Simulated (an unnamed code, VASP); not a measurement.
Two plane-wave programs on LiNbO3

```
CELL_PARAMETERS angstrom
2.61156 1.50778 4.59827
-2.61156 1.50778 4.59827
0.00000 -3.01557 4.59827
ATOMIC_POSITIONS crystal
Li 0.25000 0.25000 0.25000
Li 0.75000 0.75000 0.75000
Nb 0.00000 0.00000 0.00000
Nb 0.50000 0.50000 0.50000
O 0.13038 0.36962 0.75000
O 0.75000 0.13038 0.36962
O 0.36962 0.75000 0.13038
O 0.86962 0.63038 0.25000
O 0.25000 0.86962 0.63038
O 0.63038 0.25000 0.86962
```

Alike in both runs: task single point; functional PBE; k mesh 6 × 6 × 6; occupations gaussian, width 0.05 eV; no spin polarisation.

```csv
,VASP,unnamed code
version,VASP 6.6.1,unnamed code
potentials or method,"VASP PAW PBE potentials, release 64 (Li_sv, Nb_sv, O)","scalar-relativistic, plane waves, PAW"
plane-wave cutoff (eV),520,420
valence electrons in the cell,68,68
```

|  | VASP | unnamed code | unnamed code less VASP |
| --- | --- | --- | --- |
| gap on the k mesh at the Fermi level (eV) | 2.49 | 2.51 | +0.017 |
| least direct gap on the mesh (eV) | 2.61 | 2.63 | +0.012 |
| rms of the force components (eV/Å) | 0.008 | 0.000 | -0.0084 |

Atom by atom the forces differ by 0.008 eV/Å (rms over components).

Noted on VASP's run: the cutoff is under 1.25 times that of the potentials, so the pressure is a little rough.

How long it took:

- unnamed code: 3.9 s of wall time on 2 threads of an AMD EPYC 7R43 (Zen 3), started by `dft run input.yaml --threads 2 --pin off --max-ram 5120MiB --backend cpu --events-out ev --progress --plain --runs-dir out`.

Each run was timed once on a host shared with other jobs, which can slow it. A time includes anything else that the run computed. The unnamed code was a development build. These times show the scale of the cost.
